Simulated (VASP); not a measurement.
# Pr2BBr3 (R-3m) in VASP: single point with PBE

Aim: the single point of Pr2BBr3 with PBE.

Program: VASP 6.6.1. These are calculated values, not measurements. Logs are shortened: lines on timing, memory, paths and dates and some standing lists are left out, and cuts for length are marked.

### 1 The cell of the first run

It takes space group R-3m (No. 166, trigonal). Conventional cell: a = 6.359 Å, b = 6.359 Å, c = 15.236 Å, α = 90.00°, β = 90.00°, γ = 120.00°. Within 2.9 Å of Pr (site symmetry 3m) lie 1 B at 2.17 Å. Within 2.9 Å of B (site symmetry -3m) lie 2 Pr at 2.17 Å. Br (site symmetry 2/m) has 2 B at 3.18 Å and 4 Br at 3.18 Å and 6 Pr at 3.44 to 3.85 Å within 4.2 Å.

### 2 Single point, PBE

Input file INCAR:

```
PREC = Accurate
ENCUT = 520
EDIFF = 1E-6
ISMEAR = 0
SIGMA = 0.1
LREAL = False
LASPH = True
NELM = 80
ALGO = Normal
ISIF = 2
LWAVE = False
LCHARG = True
GGA = PE
LELF = True
LVHAR = True
NBANDS = 34
```

Input file KPOINTS:

```
Automatic mesh
0
Gamma
  3 3 3
```

Input file POSCAR:

```
Pr2BBr3
1.0
    3.1794547400      1.8356590500      5.0788300100
   -3.1794547400      1.8356590500      5.0788300100
    0.0000000000     -3.6713181100      5.0788300100
Pr B Br
2 1 3
Direct
    0.1425487000      0.1425487000      0.1425487000
    0.8574513000      0.8574513000      0.8574513000
    0.0000000000      0.0000000000      0.0000000000
    0.5000000000      0.5000000000      0.0000000000
    0.0000000000      0.5000000000      0.5000000000
    0.5000000000      0.0000000000      0.5000000000
```

Potentials or basis: VASP PAW PBE potentials, release 64 (Pr, B, Br).

Run with:

```sh
$ cat potpaw_PBE.64/Pr/POTCAR potpaw_PBE.64/B/POTCAR potpaw_PBE.64/Br/POTCAR > POTCAR
$ mpirun -np 1 vasp_std > vasp.out
```

OUTCAR:

```text
PREC = Accurate
   ENCUT = 520
   EDIFF = 1E-6
   ISMEAR = 0
   LREAL = False
   LASPH = True
   NELM = 80
   ISIF = 2
   GGA = PE

 ion  position               nearest neighbor table
   1  0.143  0.143  0.143-   3 2.17
   2  0.857  0.857  0.857-   3 2.17
   3  0.000  0.000  0.000-   1 2.17   2 2.17
   4  0.500  0.500  0.000-
   5  0.000  0.500  0.500-
   6  0.500  0.000  0.500-

  LATTYP: Found a trigonal (rhomboedric) cell.
 ALAT       =     6.2668246235
 COS(alpha) =     0.4851980212

  Lattice vectors:

 A1 = (   3.1794547400,   1.8356590500,   5.0788300100)
 A2 = (  -3.1794547400,   1.8356590500,   5.0788300100)
 A3 = (   0.0000000000,  -3.6713181100,   5.0788300100)

Analysis of symmetry for initial positions (statically):
=====================================================================
 Subroutine PRICEL returns:
 Original cell was already a primitive cell.

 Routine SETGRP: Setting up the symmetry group for a
 trigonal (rhombohedral) supercell.

 Subroutine GETGRP returns: Found 12 space group operations
 (whereof 12 operations were pure point group operations)
 out of a pool of 12 trial point group operations.

The static configuration has the point symmetry D_3d.

Analysis of symmetry for dynamics (positions and initial velocities):
=====================================================================
 Subroutine PRICEL returns:
 Original cell was already a primitive cell.

 Routine SETGRP: Setting up the symmetry group for a
 trigonal (rhombohedral) supercell.

 Subroutine GETGRP returns: Found 12 space group operations
 (whereof 12 operations were pure point group operations)
 out of a pool of 12 trial point group operations.

The dynamic configuration has the point symmetry D_3d.

 Subroutine INISYM returns: Found 12 space group operations
 (whereof 12 operations are pure point group operations),
 and found     1 'primitive' translations

----------------------------------------------------------------------------------------

                                     Primitive cell

  volume of cell :     177.8523

  direct lattice vectors                    reciprocal lattice vectors
     3.179454740  1.835659050  5.078830010     0.157259669  0.090793912  0.065631914
    -3.179454740  1.835659050  5.078830010    -0.157259669  0.090793912  0.065631914
     0.000000000 -3.671318110  5.078830010     0.000000000 -0.181587824  0.065631914

  length of vectors
     6.266824624  6.266824624  6.266824629     0.193084660  0.193084660  0.193084660

  position of ions in fractional coordinates (direct lattice)
     0.142548700  0.142548700  0.142548700
     0.857451300  0.857451300  0.857451300
     0.000000000  0.000000000  0.000000000
     0.500000000  0.500000000  0.000000000
     0.000000000  0.500000000  0.500000000
     0.500000000  0.000000000  0.500000000

  ion indices of the primitive-cell ions
   primitive index   ion index
                 1           1
                 2           2
                 3           3
                 4           4
                 5           5
                 6           6

----------------------------------------------------------------------------------------

 KPOINTS: Automatic mesh

Automatic generation of k-mesh.
 Grid dimensions read from file:
 generate k-points for:    3    3    3

 Generating k-lattice:

  Cartesian coordinates                     Fractional coordinates (reciprocal lattice)
     0.052419890  0.030264637  0.021877305     0.333333333 -0.000000000  0.000000000
    -0.052419890  0.030264637  0.021877305    -0.000000000  0.333333333  0.000000000
     0.000000000 -0.060529275  0.021877305     0.000000000  0.000000000  0.333333333

  Length of vectors
     0.064361553  0.064361553  0.064361553

  Shift w.r.t. Gamma in fractional coordinates (k-lattice)
     0.000000000  0.000000000  0.000000000

 Subroutine IBZKPT returns following result:
 ===========================================

 Found      6 irreducible k-points:

 Following reciprocal coordinates:
            Coordinates               Weight
  0.000000  0.000000  0.000000      1.000000
  0.333333  0.000000  0.000000      6.000000
  0.333333  0.333333  0.000000      6.000000
 -0.333333  0.333333  0.000000      6.000000
  0.333333  0.333333  0.333333      2.000000
 -0.333333  0.333333  0.333333      6.000000
   k-points           NKPTS =      6   k-points in BZ     NKDIM =      6   number of bands    NBANDS=     34
   number of dos      NEDOS =    301   number of ions     NIONS =      6
   total plane-waves  NPLWV = 110592
   dimension x,y,z NGX =    48 NGY =   48 NGZ =   48
   dimension x,y,z NGXF=    96 NGYF=   96 NGZF=   96
   ions per type =               2   1   3
   NGX,Y,Z   is equivalent  to a cutoff of  12.73, 12.73, 12.73 a.u.
   NGXF,Y,Z  is equivalent  to a cutoff of  25.47, 25.47, 25.47 a.u.
 SYSTEM =  unknown system
   PREC   = accura    normal or accurate (medium, high low for compatibility)
   ISTART =      0    job   : 0-new  1-cont  2-samecut
   ICHARG =      2    charge: 1-file 2-atom 10-const
   ISPIN  =      1    spin polarized calculation?
   LNONCOLLINEAR =      F non collinear calculations
   LSORBIT =      F    spin-orbit coupling
   LASPH  =      T    aspherical Exc in radial PAW
   ENCUT  =  520.0 eV  38.22 Ry    6.18 a.u.  11.65 11.65 11.65*2*pi/ulx,y,z
   NELM   =     80;   NELMIN=  2; NELMDL= -5     # of ELM steps
   EDIFF  = 0.1E-05   stopping-criterion for ELM
   LREAL  =      F    real-space projection
   EDIFFG = 0.1E-04   stopping-criterion for IOM
   NSW    =      0    number of steps for IOM
   IBRION =     -1    ionic relax: 0-MD 1-quasi-New 2-CG
   NFREE  =      0    steps in history (QN), initial steepest desc. (CG)
   ISIF   =      2    stress and relaxation
   ISYM   =      2    0-nonsym 1-usesym 2-fastsym
   POTIM  = 0.5000    time-step for ionic-motion
   TEBEG  =    0.0;   TEEND  =   0.0 temperature during run
   PSTRESS=    0.0 pullay stress
   NELECT =      50.0000    total number of electrons
   NUPDOWN=      -1.0000    fix difference up-down
   EMIN   =  10.00;   EMAX   =-10.00  energy-range for DOS
   EFERMI =   0.00;   METHOD = LEGACY
   ISMEAR =     0;   SIGMA  =   0.10  broadening in eV -4-tet -1-fermi 0-gaus
   EFERMI_NEDOS =   21; number of points for ismear=-14 and -15
   IALGO  =     38    algorithm
   IMIX   =      4    mixing-type and parameters
     AMIX     =   0.40;   BMIX     =  1.00
     AMIX_MAG =   1.60;   BMIX_MAG =  1.00
  volume/ion in A,a.u.               =      29.64       200.03
  Fermi-wavevector in a.u.,A,eV,Ry     =   1.072453  2.026642 15.648817  1.150156
  Thomas-Fermi vector in A             =   2.208224
   LORBIT       =      0    0 simple, 1 ext, 2 COOP (PROOUT), +10 PAW based schemes
   GGA     = PE    functional components
   LHFCALC =     F    Hartree Fock is set to
   AEXX    =    0.0000 exact exchange contribution
   IVDW    =     0    specifies the selected vdW correction
   LEPSILON=     F    determine dielectric tensor
   LRPA    =     F    only Hartree local field effects (RPA)
 non-spin polarized calculation
 Gauss-broadening in eV      SIGMA  =   0.10
  energy-cutoff  :      520.00
  volume of cell :      177.85
 maximum number of plane-waves:      4813
 NGX is ok and might be reduce to    48
   NGX = 23   NGY = 23   NGZ = 23

 number of electron      50.0000005 magnetization

 Free energy of the ion-electron system (eV)
  ---------------------------------------------------
  ext. energy  EPLUGINS =         0.00000000
  ---------------------------------------------------
  free energy    TOTEN  =       -19.79875702 eV

  energy without entropy =      -19.68144667  energy(sigma->0) =      -19.74010184

 E-fermi :   3.7830     XC(G=0):  -8.8407

 val. band max:        3.7723695976   @ k =   0.0000   0.0000   0.0000
 cond. band min:       3.7899046226   @ k =   0.3333   0.3333   0.3333
 fundamental gap:      0.0175350250
 Fermi energy:         3.7830041215

 k-point     1 :       0.0000    0.0000    0.0000
  band No.  band energies     occupation
      1     -32.3578      2.00000
      2     -32.2937      2.00000
      3     -14.6789      2.00000
      4     -14.6789      2.00000
      5     -14.5999      2.00000
      6     -14.5842      2.00000
[... 26 lines left out ...]
     33       4.1042      0.00001
     34       4.1529      0.00000

 k-point     2 :       0.3333    0.0000    0.0000
  band No.  band energies     occupation
      1     -32.3444      2.00000
      2     -32.3072      2.00000
      3     -14.6996      2.00000
      4     -14.6749      2.00000
      5     -14.6276      2.00000
      6     -14.5424      2.00000
[... 26 lines left out ...]
     33       4.0559      0.00011
     34       4.1624      0.00000

 k-point     3 :       0.3333    0.3333    0.0000
  band No.  band energies     occupation
      1     -32.3440      2.00000
      2     -32.3075      2.00000
      3     -14.7184      2.00000
      4     -14.6808      2.00000
      5     -14.6017      2.00000
      6     -14.5679      2.00000
[... 26 lines left out ...]
     33       4.0832      0.00002
     34       4.1616      0.00000

 k-point     4 :      -0.3333    0.3333    0.0000
  band No.  band energies     occupation
      1     -32.3262      2.00000
      2     -32.3254      2.00000
      3     -14.7398      2.00000
      4     -14.6680      2.00000
      5     -14.6095      2.00000
      6     -14.4916      2.00000
[... 26 lines left out ...]
     33       4.1112      0.00000
     34       4.1642      0.00000

 k-point     5 :       0.3333    0.3333    0.3333
  band No.  band energies     occupation
      1     -32.3571      2.00000
      2     -32.2942      2.00000
      3     -14.6986      2.00000
      4     -14.6880      2.00000
      5     -14.6880      2.00000
      6     -14.5368      2.00000
[... 26 lines left out ...]
     33       4.1251      0.00000
     34       4.1438      0.00000

 k-point     6 :      -0.3333    0.3333    0.3333
  band No.  band energies     occupation
      1     -32.3436      2.00000
      2     -32.3078      2.00000
      3     -14.7224      2.00000
      4     -14.7133      2.00000
      5     -14.6063      2.00000
      6     -14.5536      2.00000
[... 26 lines left out ...]
     33       4.1042      0.00001
     34       4.1413      0.00000

------------------------ aborting loop because EDIFF is reached ----------------------------------------

  FORCE on cell =-STRESS in cart. coord.  units (eV):
  Direction    XX          YY          ZZ          XY          YZ          ZX
  --------------------------------------------------------------------------------------
  -------------------------------------------------------------------------------------
  Total        6.0839041      6.0839041     -7.1778351      0.0000000      0.0000000      0.0000000
  in kB       54.8066613     54.8066615    -64.6613044      0.0000000      0.0000000      0.0000000
  external PRESSURE =      14.9840062 kB  Pullay stress =       0.0000000 kB

 VOLUME and BASIS-vectors are now :
 -----------------------------------------------------------------------------
  energy-cutoff  :      520.00
  volume of cell :      177.85
      direct lattice vectors                 reciprocal lattice vectors
     3.179454740  1.835659050  5.078830010     0.157259669  0.090793912  0.065631914
    -3.179454740  1.835659050  5.078830010    -0.157259669  0.090793912  0.065631914
     0.000000000 -3.671318110  5.078830010     0.000000000 -0.181587824  0.065631914

 POSITION                                       TOTAL-FORCE (eV/Angst)
 -----------------------------------------------------------------------------------
      0.00000     -0.00000      2.17194         0.000000     -0.000000      1.600485
      0.00000     -0.00000     13.06455         0.000000      0.000000     -1.600485
      0.00000      0.00000      0.00000         0.000000      0.000000     -0.000000
      0.00000      1.83566      5.07883        -0.000000      0.000000     -0.000000
     -1.58973     -0.91783      5.07883        -0.000000      0.000000     -0.000000
      1.58973     -0.91783      5.07883         0.000000      0.000000     -0.000000
 -----------------------------------------------------------------------------------
    total drift:                                0.000000      0.000000     -0.000000

  FREE ENERGIE OF THE ION-ELECTRON SYSTEM (eV)
  ---------------------------------------------------
  free  energy   TOTEN  =       -19.7987570178 eV

  energy  without entropy=      -19.6814466719  energy(sigma->0) =      -19.74010184
```

Run time: 2.2 min. Hardware: 1 thread of Intel Xeon Platinum 8488C (Sapphire Rapids), shared host; peak memory 0.34 GiB.

What came out:

| Property | Result |
| --- | --- |
| Free energy | -19.7988 eV |
| Pressure | 1.5 GPa |
| Largest force | 1.600 eV/Å |
| Band gap on the k mesh | zero (band 25 reaches 3.90 eV, above the bottom of band 26 at 3.75 eV) |

Forces on the atoms (eV/Å):
```
Pr   0.000  0.000  1.600
Pr   0.000  0.000 -1.600
B    0.000  0.000  0.000
Br   0.000  0.000  0.000
Br   0.000  0.000  0.000
Br   0.000  0.000  0.000
```

Stress tensor (GPa, compression positive):
```
 5.48  0.00  0.00
 0.00  5.48  0.00
 0.00  0.00 -6.47
```

Caveat: the k points lie up to 0.40 Å⁻¹ apart; spin-orbit coupling is left out, which moves the levels of the heavy elements; the run has no spin polarisation; without U or exact exchange the f levels are misplaced, which can close gaps and shift moments and volumes; forces of over 1 eV/Å act on the atoms, so gaps and moduli don't describe the material at rest. Spin polarisation is off, so any magnetic state and its effect on volume and gap are missing.
